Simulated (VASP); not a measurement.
# P (Imma) in VASP: single point with PBE

Aim: the single point of P with PBE.

Program: VASP 6.6.1. These are calculated values, not measurements. Logs are shortened: lines on timing, memory, paths and dates and some standing lists are left out, and cuts for length are marked.

## Step 1: The cell of the first run

It takes space group Imma (No. 74, orthorhombic). Conventional cell: a = 3.383 Å, b = 5.030 Å, c = 3.718 Å, α = 90.00°, β = 90.00°, γ = 90.00°. P (site symmetry mm2) has 6 P at 2.24 to 2.82 Å within 3.0 Å.

## Step 2: Single point, PBE

Input file POSCAR:

```
P
1.0
    3.3830200862      0.0000000000      0.0000000000
    1.6915100431     -2.5151650373      1.8589441358
    1.6915100431     -2.5151650373     -1.8589441358
P
2
Direct
    0.7500000000      0.3033091100      0.1966908900
    0.2500000000      0.6966908900      0.8033091100
```

Input file INCAR.step1:

```
SYSTEM = P
PREC = Accurate
ENCUT = 520
EDIFF = 1E-6
ISMEAR = 0
SIGMA = 0.05
LREAL = .False.
LASPH = .True.
NELM = 80
ALGO = Normal
ISIF = 2
LWAVE = .False.
LCHARG = .True.
GGA = PE
NBANDS = 12
```

Input file KPOINTS.step1:

```
Automatic mesh
0
Gamma
  12 12 12
  0 0 0
```

Input file INCAR.step2:

```
SYSTEM = P
PREC = Accurate
ENCUT = 520
EDIFF = 1E-6
ISMEAR = -5
SIGMA = 0.05
LREAL = .False.
LASPH = .True.
NELM = 80
ALGO = Normal
ISIF = 2
LWAVE = .False.
LCHARG = .False.
GGA = PE
LORBIT = 11
NEDOS = 1001
ICHARG = 11
```

Input file KPOINTS.step2:

```
Automatic mesh
0
Gamma
  18 18 18
  0 0 0
```

Potentials or basis: VASP PAW PBE potentials, release 64 (P).

Launch:

```
> cat potpaw_PBE.64/P/POTCAR > POTCAR
> cp INCAR.step1 INCAR
> cp KPOINTS.step1 KPOINTS
> mpirun -np 1 vasp_std > vasp.out
> cp INCAR.step2 INCAR
> cp KPOINTS.step2 KPOINTS
> mpirun -np 1 vasp_std > vasp.out
```

OUTCAR:

```text
SYSTEM = P
   PREC = Accurate
   ENCUT = 520
   EDIFF = 1E-6
   ISMEAR = -5
   LREAL = .False.
   LASPH = .True.
   NELM = 80
   ISIF = 2
   GGA = PE
   LORBIT = 11
   ICHARG = 11

 ion  position               nearest neighbor table
   1  0.750  0.303  0.197-   2 2.24   2 2.24   2 2.55   2 2.55   2 2.82   2 2.82
   2  0.250  0.697  0.803-   1 2.24   1 2.24   1 2.55   1 2.55   1 2.82   1 2.82

  LATTYP: Found a body centered orthorhombic cell.
 ALAT       =     3.3830200862
 B/A-ratio  =     1.0989849829
 C/A-ratio  =     1.4869347348

  Lattice vectors:

 A1 = (  -1.6915100431,   2.5151650373,  -1.8589441358)
 A2 = (   1.6915100431,   2.5151650373,   1.8589441358)
 A3 = (   1.6915100431,  -2.5151650373,  -1.8589441358)

Analysis of symmetry for initial positions (statically):
=====================================================================
 Subroutine PRICEL returns:
 Original cell was already a primitive cell.

 Routine SETGRP: Setting up the symmetry group for a
 body centered orthorhombic supercell.

 Subroutine GETGRP returns: Found  8 space group operations
 (whereof  4 operations were pure point group operations)
 out of a pool of  8 trial point group operations.

The static configuration has the point symmetry C_2h.
 The point group associated with its full space group is D_2h.

Analysis of symmetry for dynamics (positions and initial velocities):
=====================================================================
 Subroutine PRICEL returns:
 Original cell was already a primitive cell.

 Routine SETGRP: Setting up the symmetry group for a
 body centered orthorhombic supercell.

 Subroutine GETGRP returns: Found  8 space group operations
 (whereof  4 operations were pure point group operations)
 out of a pool of  8 trial point group operations.

The dynamic configuration has the point symmetry C_2h.
 The point group associated with its full space group is D_2h.

 Subroutine INISYM returns: Found  8 space group operations
 (whereof  4 operations are pure point group operations),
 and found     1 'primitive' translations

----------------------------------------------------------------------------------------

                                     Primitive cell

  volume of cell :      31.6350

  direct lattice vectors                    reciprocal lattice vectors
     3.383020086  0.000000000  0.000000000     0.295593870  0.198794112  0.000000000
     1.691510043 -2.515165037  1.858944136     0.000000000 -0.198794112  0.268969890
     1.691510043 -2.515165037 -1.858944136     0.000000000 -0.198794112 -0.268969890

[... 100 lines left out ...]
   ISMEAR =    -5;   SIGMA  =   0.05  broadening in eV -4-tet -1-fermi 0-gaus
   EFERMI_NEDOS =   21; number of points for ismear=-14 and -15
   IALGO  =     38    algorithm
   IMIX   =      4    mixing-type and parameters
     AMIX     =   0.40;   BMIX     =  1.00
     AMIX_MAG =   1.60;   BMIX_MAG =  1.00
  volume/ion in A,a.u.               =      15.82       106.74
  Fermi-wavevector in a.u.,A,eV,Ry     =   1.115199  2.107421 16.921141  1.243669
  Thomas-Fermi vector in A             =   2.251801
   LORBIT       =     11    0 simple, 1 ext, 2 COOP (PROOUT), +10 PAW based schemes
   GGA     = PE    functional components
   LHFCALC =     F    Hartree Fock is set to
   AEXX    =    0.0000 exact exchange contribution
   IVDW    =     0    specifies the selected vdW correction
   LEPSILON=     F    determine dielectric tensor
   LRPA    =     F    only Hartree local field effects (RPA)
 non-spin polarized calculation
 Fermi weights with tetrahedron method with Bloechl corrections
  energy-cutoff  :      520.00
  volume of cell :       31.63
 maximum number of plane-waves:       868
 NGX is ok and might be reduce to    28

 number of electron       9.9999999 magnetization

 Free energy of the ion-electron system (eV)
  ---------------------------------------------------
  ext. energy  EPLUGINS =         0.00000000
  ---------------------------------------------------
  free energy    TOTEN  =       -10.62494159 eV

  energy without entropy =      -10.62494159  energy(sigma->0) =      -10.62494159

 E-fermi :   9.0764     XC(G=0): -10.8514

 val. band max:        9.2274118804   @ k =  -0.0556   0.1111   0.1111
 cond. band min:       8.8667474787   @ k =   0.5000  -0.1667   0.1667
 fundamental gap:     -0.3606644018
 Fermi energy:         9.0763691263

 k-point     1 :       0.0000    0.0000    0.0000
  band No.  band energies     occupation
      1      -7.4200      2.00000
      2       5.8784      2.00000
      3       5.9252      2.00000
      4       6.1332      2.00000
      5       6.7956      2.00000
      6      10.4442      0.00000
      7      11.3794      0.00000
      8      13.1516      0.00000
      9      14.1651      0.00000
[... 265 lines left out ...]
 k-point    24 :      -0.2778    0.0556   -0.0000
  band No.  band energies     occupation
      1      -5.9350      2.00000
      2       0.4610      2.00000
      3       4.8729      2.00000
      4       6.0487      2.00000
      5       8.7108      2.00000
      6       9.4242      0.00000
      7      10.0945      0.00000
      8      11.4896      0.00000
      9      15.1537      0.00000

 [... further k-points ...]

------------------------ aborting loop because EDIFF is reached ----------------------------------------

  FORCE on cell =-STRESS in cart. coord.  units (eV):
  Direction    XX          YY          ZZ          XY          YZ          ZX
  --------------------------------------------------------------------------------------
  -------------------------------------------------------------------------------------
  Total        0.6745991      0.2759433      0.5463536      0.0000000      0.0000000      0.0000000
  in kB       34.1655897     13.9753626     27.6704975      0.0000000      0.0000000      0.0000000
  external PRESSURE =      25.2704833 kB  Pullay stress =       0.0000000 kB

 VOLUME and BASIS-vectors are now :
 -----------------------------------------------------------------------------
  energy-cutoff  :      520.00
  volume of cell :       31.63
      direct lattice vectors                 reciprocal lattice vectors
     3.383020086  0.000000000  0.000000000     0.295593870  0.198794112  0.000000000
     1.691510043 -2.515165037  1.858944136     0.000000000 -0.198794112  0.268969890
     1.691510043 -2.515165037 -1.858944136     0.000000000 -0.198794112 -0.268969890

 POSITION                                       TOTAL-FORCE (eV/Angst)
 -----------------------------------------------------------------------------------
      3.38302     -1.25758      0.19820         0.000000      0.000000     -0.305436
      3.38302     -3.77275     -0.19820         0.000000      0.000000      0.305436
 -----------------------------------------------------------------------------------
    total drift:                               -0.000000     -0.000000      0.000000

  FREE ENERGIE OF THE ION-ELECTRON SYSTEM (eV)
  ---------------------------------------------------
  free  energy   TOTEN  =       -10.6249415861 eV

  energy  without entropy=      -10.6249415861  energy(sigma->0) =      -10.62494159

 total charge

# of ion       s       p       d       tot
------------------------------------------
    1        1.088   1.339   0.000   2.427
    2        1.088   1.339   0.000   2.427
--------------------------------------------------
tot          2.177   2.678   0.000   4.855
```

OUTCAR.step1:

```text
SYSTEM = P
   PREC = Accurate
   ENCUT = 520
   EDIFF = 1E-6
   ISMEAR = 0
[... 590 lines left out ...]
      3.38302     -1.25758      0.19820         0.000000      0.000000     -0.310449
      3.38302     -3.77275     -0.19820         0.000000      0.000000      0.310449
 -----------------------------------------------------------------------------------
    total drift:                               -0.000000     -0.000000      0.000000

  FREE ENERGIE OF THE ION-ELECTRON SYSTEM (eV)
  ---------------------------------------------------
  free  energy   TOTEN  =       -10.6254812152 eV

  energy  without entropy=      -10.6252017691  energy(sigma->0) =      -10.62534149
```

OSZICAR.step1:

```text
N       E                     dE             d eps       ncg     rms          rms(c)
DAV:   1     0.191078583078E+02    0.19108E+02   -0.44384E+03  6720   0.716E+02
DAV:   2    -0.960613365723E+01   -0.28714E+02   -0.27493E+02  8804   0.113E+02
DAV:   3    -0.106479912999E+02   -0.10419E+01   -0.10350E+01  8788   0.199E+01
DAV:   4    -0.106546773189E+02   -0.66860E-02   -0.66825E-02  8024   0.191E+00
DAV:   5    -0.106547272183E+02   -0.49899E-04   -0.49897E-04  8756   0.161E-01    0.701E+00
DAV:   6    -0.106341996388E+02    0.20528E-01   -0.10164E-02  7976   0.587E-01    0.416E+00
DAV:   7    -0.106253321205E+02    0.88675E-02   -0.18915E-02  7996   0.866E-01    0.110E-01
DAV:   8    -0.106254328205E+02   -0.10070E-03   -0.23026E-03  7888   0.320E-01    0.756E-02
DAV:   9    -0.106254608775E+02   -0.28057E-04   -0.10551E-04  8512   0.709E-02    0.510E-02
DAV:  10    -0.106254798867E+02   -0.19009E-04   -0.19916E-05  7972   0.300E-02    0.986E-03
DAV:  11    -0.106254809282E+02   -0.10415E-05   -0.13419E-06  8236   0.812E-03    0.246E-03
DAV:  12    -0.106254812152E+02   -0.28697E-06   -0.13856E-07  4264   0.216E-03
   1 F= -.10625481E+02 E0= -.10625341E+02  d E =-.279446E-03
```

It took 1.9 min on 1 thread of Intel Xeon Platinum 8488C (Sapphire Rapids), shared host; peak memory 0.3 GiB.

What came out:

* Valence electrons inside the program's atomic spheres: P 2.43
